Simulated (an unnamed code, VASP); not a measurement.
**TiO2 in VASP and in the unnamed code**

```
Ti O
1.0
     1.55431    0.89738    4.21706
    -1.55431    0.89738    4.21706
     0.00000   -1.79476    4.21706
Ti O
1 2
Direct
  0.00000 0.00000 0.00000
  0.60176 0.60176 0.60176
  0.39824 0.39824 0.39824
```

Alike in both runs: task single point; functional PBE; dispersion D3(BJ); k mesh 12 × 12 × 12; occupations gaussian, width 0.05 eV; no spin polarisation; Hubbard terms Ti d U = 4.0 eV.

|  | VASP | unnamed code |
| --- | --- | --- |
| version | VASP 6.6.1 | unnamed code |
| potentials or method | VASP PAW PBE potentials, release 64 (Ti_sv, O) | scalar-relativistic, plane waves, PAW |
| plane-wave cutoff (eV) | 520 | 520 |
| valence electrons in the cell | 24 | 24 |

VASP gave:

```
gap on the k mesh at the Fermi level (eV)                     : 2.47
least direct gap on the mesh (eV)                             : 2.88
pressure (GPa)                                                : 7.7
traceless stress, the component that is largest in VASP (GPa) : 13.63
rms of the force components (eV/Å)                            : 0.747
```

**Question.** Estimate the unnamed code's values.

**Answer.** gap on the k mesh at the Fermi level (eV): 2.46; least direct gap on the mesh (eV): 2.83; pressure (GPa): 3.9; traceless stress, the component that is largest in VASP (GPa): 15.04; rms of the force components (eV/Å): 0.579.

The programs project onto different local orbitals, so the same U acts differently, and such runs can settle in different states. Atom by atom the forces differ by 0.168 eV/Å (rms over components).

Cost of the runs:

- unnamed code: 21 s of wall time on 1 thread of an Arm Neoverse N1, started by `dft run input.yaml --threads 1 --pin off --max-ram 2048MiB --backend cpu --events-out ev --progress --plain --runs-dir out`.

Each run was timed once on a host shared with other jobs, which can slow it. A time includes anything else that the run computed. The unnamed code was a development build. These times show the scale of the cost.
